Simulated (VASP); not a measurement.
# Co in VASP: single point with PBE

Aim: the single point of Co with PBE.

Program: VASP 6.6.1. These are calculated values, not measurements. Logs are shortened: lines on timing, memory, paths and dates and some standing lists are left out, and cuts for length are marked.

## (1) The cell of the first run

The cell holds a slab with vacuum, 7 atoms: a = 2.540 Å, b = 2.540 Å, c = 25.774 Å, α = 90.00°, β = 90.00°, γ = 90.00°.

## (2) Single point, PBE

The input, INCAR:

```
SYSTEM = Co
PREC = Accurate
ENCUT = 520
EDIFF = 1E-6
ISMEAR = -1
SIGMA = 0.05
LREAL = .False.
LASPH = .True.
NELM = 60
ALGO = Normal
ISIF = 2
LWAVE = .False.
LCHARG = .True.
LDIPOL = .True.
IDIPOL = 3
DIPOL = 0.5 0.5 0.500
GGA = PE
LELF = .True.
LVHAR = .True.
LVACPOTAV = .True.
NBANDS = 40
```

The input, KPOINTS:

```
regular mesh
0
Gamma
  10 10 1
  0 0 0
```

The input, POSCAR:

```
Co
1.0
    2.5395032940      0.0000000000      0.0000000000
    0.0000000000      2.5395032940      0.0000000000
    0.0000000000      0.0000000000     25.7742000000
Co
7
Direct
    0.5000000000      0.5000000000      0.2909886631
    0.0000000000      0.0000000000      0.3606591087
    0.5000000000      0.5000000000      0.4303295544
    0.0000000000      0.0000000000      0.5000000000
    0.5000000000      0.5000000000      0.5696704456
    0.0000000000      0.0000000000      0.6393408913
    0.5000000000      0.5000000000      0.7090113369
```

Potentials or basis: VASP PAW PBE potentials, release 64 (Co).

Run with:

```bash
$ cat potpaw_PBE.64/Co/POTCAR > POTCAR
$ mpirun -np 1 vasp_std > vasp.out
```

OUTCAR:

```text
SYSTEM = Co
   PREC = Accurate
   ENCUT = 520
   EDIFF = 1E-6
   ISMEAR = -1
   LREAL = .False.
   LASPH = .True.
   NELM = 60
   ISIF = 2
   GGA = PE

 ion  position               nearest neighbor table
   1  0.500  0.500  0.291-   2 2.54   2 2.54   2 2.54   2 2.54
   2  0.000  0.000  0.361-   1 2.54   1 2.54   1 2.54   1 2.54   3 2.54   3 2.54   3 2.54   3 2.54

   3  0.500  0.500  0.430-   4 2.54   4 2.54   4 2.54   4 2.54   2 2.54   2 2.54   2 2.54   2 2.54

   4  0.000  0.000  0.500-   3 2.54   5 2.54   3 2.54   5 2.54   3 2.54   5 2.54   3 2.54   5 2.54

   5  0.500  0.500  0.570-   4 2.54   4 2.54   4 2.54   4 2.54   6 2.54   6 2.54   6 2.54   6 2.54

   6  0.000  0.000  0.639-   7 2.54   7 2.54   7 2.54   7 2.54   5 2.54   5 2.54   5 2.54   5 2.54

   7  0.500  0.500  0.709-   6 2.54   6 2.54   6 2.54   6 2.54

  LATTYP: Found a simple tetragonal cell.
 ALAT       =     2.5395032940
 C/A-ratio  =    10.1493075677

  Lattice vectors:

 A1 = (   2.5395032940,   0.0000000000,   0.0000000000)
 A2 = (   0.0000000000,   2.5395032940,   0.0000000000)
 A3 = (   0.0000000000,   0.0000000000,  25.7742000000)

Analysis of symmetry for initial positions (statically):
=====================================================================
 Subroutine PRICEL returns:
 Original cell was already a primitive cell.

 Routine SETGRP: Setting up the symmetry group for a
 simple tetragonal supercell.

 Subroutine GETGRP returns: Found 16 space group operations
 (whereof 16 operations were pure point group operations)
 out of a pool of 16 trial point group operations.

The static configuration has the point symmetry D_4h.

Analysis of symmetry for dynamics (positions and initial velocities):
=====================================================================
 Subroutine PRICEL returns:
 Original cell was already a primitive cell.

 Routine SETGRP: Setting up the symmetry group for a
 simple tetragonal supercell.

 Subroutine GETGRP returns: Found 16 space group operations
 (whereof 16 operations were pure point group operations)
 out of a pool of 16 trial point group operations.

The dynamic configuration has the point symmetry D_4h.

 Subroutine INISYM returns: Found 16 space group operations
 (whereof 16 operations are pure point group operations),
 and found     1 'primitive' translations

----------------------------------------------------------------------------------------

                                     Primitive cell

  volume of cell :     166.2198

  direct lattice vectors                    reciprocal lattice vectors
     2.539503294  0.000000000  0.000000000     0.393777792  0.000000000  0.000000000
     0.000000000  2.539503294  0.000000000     0.000000000  0.393777792  0.000000000
     0.000000000  0.000000000 25.774200000     0.000000000  0.000000000  0.038798488

  length of vectors
     2.539503294  2.539503294 25.774200000     0.393777792  0.393777792  0.038798488

  position of ions in fractional coordinates (direct lattice)
     0.500000000  0.500000000  0.290988663
     0.000000000  0.000000000  0.360659109
     0.500000000  0.500000000  0.430329554
     0.000000000  0.000000000  0.500000000
     0.500000000  0.500000000  0.569670446
     0.000000000  0.000000000  0.639340891
     0.500000000  0.500000000  0.709011337

  ion indices of the primitive-cell ions
   primitive index   ion index
                 1           1
                 2           2
                 3           3
                 4           4
                 5           5
                 6           6
                 7           7

----------------------------------------------------------------------------------------

 KPOINTS: regular mesh

Automatic generation of k-mesh.
 Grid dimensions read from file:
 generate k-points for:   10   10    1

 Generating k-lattice:

  Cartesian coordinates                     Fractional coordinates (reciprocal lattice)
     0.039377779  0.000000000  0.000000000     0.100000000  0.000000000  0.000000000
     0.000000000  0.039377779  0.000000000     0.000000000  0.100000000  0.000000000
     0.000000000  0.000000000  0.038798488     0.000000000  0.000000000  1.000000000

  Length of vectors
     0.039377779  0.039377779  0.038798488

  Shift w.r.t. Gamma in fractional coordinates (k-lattice)
     0.000000000  0.000000000  0.000000000

 Subroutine IBZKPT returns following result:
 ===========================================

 Found     21 irreducible k-points:

 Following reciprocal coordinates:
            Coordinates               Weight
  0.000000  0.000000  0.000000      1.000000
  0.100000  0.000000  0.000000      4.000000
  0.200000  0.000000  0.000000      4.000000
  0.300000  0.000000  0.000000      4.000000
  0.400000  0.000000  0.000000      4.000000
  0.500000  0.000000  0.000000      2.000000
[... 13 lines left out ...]
  0.500000  0.400000  0.000000      4.000000
  0.500000  0.500000  0.000000      1.000000
   k-points           NKPTS =     21   k-points in BZ     NKDIM =     21   number of bands    NBANDS=     40
   number of dos      NEDOS =    301   number of ions     NIONS =      7
   total plane-waves  NPLWV =  76800
   dimension x,y,z NGX =    20 NGY =   20 NGZ =  192
   dimension x,y,z NGXF=    40 NGYF=   40 NGZF=  384
   ions per type =               7
   NGX,Y,Z   is equivalent  to a cutoff of  13.09, 13.09, 12.38 a.u.
   NGXF,Y,Z  is equivalent  to a cutoff of  26.19, 26.19, 24.77 a.u.
 SYSTEM =  Co
   PREC   = accura    normal or accurate (medium, high low for compatibility)
   ISTART =      0    job   : 0-new  1-cont  2-samecut
   ICHARG =      2    charge: 1-file 2-atom 10-const
   ISPIN  =      1    spin polarized calculation?
   LNONCOLLINEAR =      F non collinear calculations
   LSORBIT =      F    spin-orbit coupling
   LASPH  =      T    aspherical Exc in radial PAW
   ENCUT  =  520.0 eV  38.22 Ry    6.18 a.u.   4.72  4.72 47.92*2*pi/ulx,y,z
   NELM   =     60;   NELMIN=  2; NELMDL= -5     # of ELM steps
   EDIFF  = 0.1E-05   stopping-criterion for ELM
   LREAL  =      F    real-space projection
   EDIFFG = 0.1E-04   stopping-criterion for IOM
   NSW    =      0    number of steps for IOM
   IBRION =     -1    ionic relax: 0-MD 1-quasi-New 2-CG
   NFREE  =      0    steps in history (QN), initial steepest desc. (CG)
   ISIF   =      2    stress and relaxation
   ISYM   =      2    0-nonsym 1-usesym 2-fastsym
   POTIM  = 0.5000    time-step for ionic-motion
   TEBEG  =    0.0;   TEEND  =   0.0 temperature during run
   PSTRESS=    0.0 pullay stress
   NELECT =      63.0000    total number of electrons
   NUPDOWN=      -1.0000    fix difference up-down
   EMIN   =  10.00;   EMAX   =-10.00  energy-range for DOS
   EFERMI =   0.00;   METHOD = LEGACY
   ISMEAR =    -1;   SIGMA  =   0.05  broadening in eV -4-tet -1-fermi 0-gaus
   EFERMI_NEDOS =   21; number of points for ismear=-14 and -15
   IALGO  =     38    algorithm
   IMIX   =      4    mixing-type and parameters
     AMIX     =   0.40;   BMIX     =  1.00
     AMIX_MAG =   1.60;   BMIX_MAG =  1.00
  volume/ion in A,a.u.               =      23.75       160.24
  Fermi-wavevector in a.u.,A,eV,Ry     =   1.184752  2.238857 19.097643  1.403637
  Thomas-Fermi vector in A             =   2.320960
   LORBIT       =      0    0 simple, 1 ext, 2 COOP (PROOUT), +10 PAW based schemes
   GGA     = PE    functional components
   LHFCALC =     F    Hartree Fock is set to
   AEXX    =    0.0000 exact exchange contribution
   IVDW    =     0    specifies the selected vdW correction
   LEPSILON=     F    determine dielectric tensor
   LRPA    =     F    only Hartree local field effects (RPA)
 non-spin polarized calculation
  energy-cutoff  :      520.00
  volume of cell :      166.22
 maximum number of plane-waves:      4523
 NGX is ok and might be reduce to    20
   NGX =  9   NGY =  9   NGZ = 95

 dipolmoment           0.000000      0.000000     -0.000000 electrons x Angstroem

 number of electron      63.0000024 magnetization

 dipolmoment           0.000000      0.000000      0.000000 electrons x Angstroem

 Free energy of the ion-electron system (eV)
  ---------------------------------------------------
  ext. energy  EPLUGINS =         0.00000000
  ---------------------------------------------------
  free energy    TOTEN  =       -44.85147227 eV

  energy without entropy =      -44.68312162  energy(sigma->0) =      -44.76729694

 E-fermi :   2.0154     XC(G=0):  -7.1551

 val. band max:        2.0138505161   @ k =   0.3000   0.0000   0.0000
 cond. band min:       2.0191835057   @ k =   0.1000   0.0000   0.0000
 fundamental gap:      0.0053329896
 Fermi energy:         2.0154410282

 k-point     1 :       0.0000    0.0000    0.0000
  band No.  band energies     occupation
      1      -6.0989      2.00000
      2      -5.4320      2.00000
      3      -4.4312      2.00000
      4      -3.2646      2.00000
      5      -2.3125      2.00000
      6      -1.9647      2.00000
[... 32 lines left out ...]
     39       2.3185      0.00466
     40       2.4439      0.00038

 k-point     2 :       0.1000    0.0000    0.0000
  band No.  band energies     occupation
      1      -5.8498      2.00000
      2      -5.1921      2.00000
      3      -4.2071      2.00000
      4      -3.0623      2.00000
      5      -2.1370      2.00000
      6      -1.8151      2.00000
[... 32 lines left out ...]
     39       2.3640      0.00187
     40       2.4417      0.00040

 k-point     3 :       0.2000    0.0000    0.0000
  band No.  band energies     occupation
      1      -5.1292      2.00000
      2      -4.5083      2.00000
      3      -3.5919      2.00000
      4      -2.5537      2.00000
      5      -1.7376      2.00000
      6      -1.4352      2.00000
[... 32 lines left out ...]
     39       2.3922      0.00107
     40       2.5716      0.00003

 k-point     4 :       0.3000    0.0000    0.0000
  band No.  band energies     occupation
      1      -4.0294      2.00000
      2      -3.5136      2.00000
      3      -2.8058      2.00000
      4      -2.0813      2.00000
      5      -1.4924      2.00000
      6      -1.0911      2.00000
[... 32 lines left out ...]
     39       2.3413      0.00295
     40       3.2211      0.00000
[... 643 lines left out ...]
     39       6.4987      0.00000
     40       6.9488      0.00000

 k-point    20 :       0.5000    0.4000    0.0000
  band No.  band energies     occupation
      1      -1.8711      2.00000
      2      -1.8537      2.00000
      3      -1.5521      2.00000
      4      -1.4803      2.00000
      5      -1.3136      2.00000
      6      -1.3104      2.00000
[... 32 lines left out ...]
     39       6.0321      0.00000
     40       7.3132      0.00000

 k-point    21 :       0.5000    0.5000    0.0000
  band No.  band energies     occupation
      1      -1.9514      2.00000
      2      -1.9323      2.00000
      3      -1.6360      2.00000
      4      -1.5564      2.00000
      5      -1.3947      2.00000
      6      -1.3947      2.00000
[... 32 lines left out ...]
     39       6.4569      0.00000
     40       7.9869      0.00000

------------------------ aborting loop because EDIFF is reached ----------------------------------------

  FORCE on cell =-STRESS in cart. coord.  units (eV):
  Direction    XX          YY          ZZ          XY          YZ          ZX
  --------------------------------------------------------------------------------------
  -------------------------------------------------------------------------------------
  Total      -13.2713857    -13.2713857    -11.0731379      0.0000000      0.0000000      0.0000000
  in kB     -127.9216635   -127.9216635   -106.7329556      0.0000000      0.0000000      0.0000000
  external PRESSURE =    -120.8587609 kB  Pullay stress =       0.0000000 kB

 VOLUME and BASIS-vectors are now :
 -----------------------------------------------------------------------------
  energy-cutoff  :      520.00
  volume of cell :      166.22
      direct lattice vectors                 reciprocal lattice vectors
     2.539503294  0.000000000  0.000000000     0.393777792  0.000000000  0.000000000
     0.000000000  2.539503294  0.000000000     0.000000000  0.393777792  0.000000000
     0.000000000  0.000000000 25.774200000     0.000000000  0.000000000  0.038798488

 POSITION                                       TOTAL-FORCE (eV/Angst)
 -----------------------------------------------------------------------------------
      1.26975      1.26975      7.50000         0.000000      0.000000      1.328788
      0.00000      0.00000      9.29570        -0.000000      0.000000     -0.449184
      1.26975      1.26975     11.09140         0.000000      0.000000     -0.006211
      0.00000      0.00000     12.88710         0.000000      0.000000      0.000000
      1.26975      1.26975     14.68280        -0.000000      0.000000      0.006211
      0.00000      0.00000     16.47850         0.000000      0.000000      0.449184
      1.26975      1.26975     18.27420        -0.000000      0.000000     -1.328788
 -----------------------------------------------------------------------------------
    total drift:                               -0.000000      0.000000      0.000000

  FREE ENERGIE OF THE ION-ELECTRON SYSTEM (eV)
  ---------------------------------------------------
  free  energy   TOTEN  =       -44.8514722696 eV

  energy  without entropy=      -44.6831216200  energy(sigma->0) =      -44.76729694

 vacuum level on the upper side and lower side of the slab         6.934         6.934
```

It took 2.7 min on 1 thread of Intel Xeon 6975P-C (Granite Rapids), shared host; peak memory 0.33 GiB.

Results:

```
Free energy            : -44.8515 eV
Largest force          : 1.329 eV/Å
Band gap on the k mesh : zero (an odd number of electrons rules out a gap without spin polarisation)
```

Forces on the atoms (eV/Å):
```
Co   0.000  0.000  1.329
Co   0.000  0.000 -0.449
Co   0.000  0.000 -0.006
Co   0.000  0.000  0.000
Co   0.000  0.000  0.006
Co   0.000  0.000  0.449
Co   0.000  0.000 -1.329
```

Levels at points of the mesh, in eV from the Fermi level:
| k point | band 28 | band 29 | band 30 | band 31 | band 32 | band 33 | band 34 | band 35 |
| --- | --- | --- | --- | --- | --- | --- | --- | --- |
| (0.00, 0.00, 0.00) | -0.45 | -0.34 | -0.18 | -0.08 | -0.08 | -0.01 | 0.04 | 0.15 |
| (0.50, 0.00, 0.00) | -0.33 | -0.22 | -0.05 | 0.07 | 0.20 | 0.21 | 0.23 | 0.29 |
| (0.50, 0.50, 0.00) | 0.24 | 0.46 | 0.46 | 0.46 | 0.48 | 0.48 | 0.75 | 0.75 |

Caveat: the run has no spin polarisation. Spin polarisation is off, so any magnetic state and its effect on volume and gap are missing.
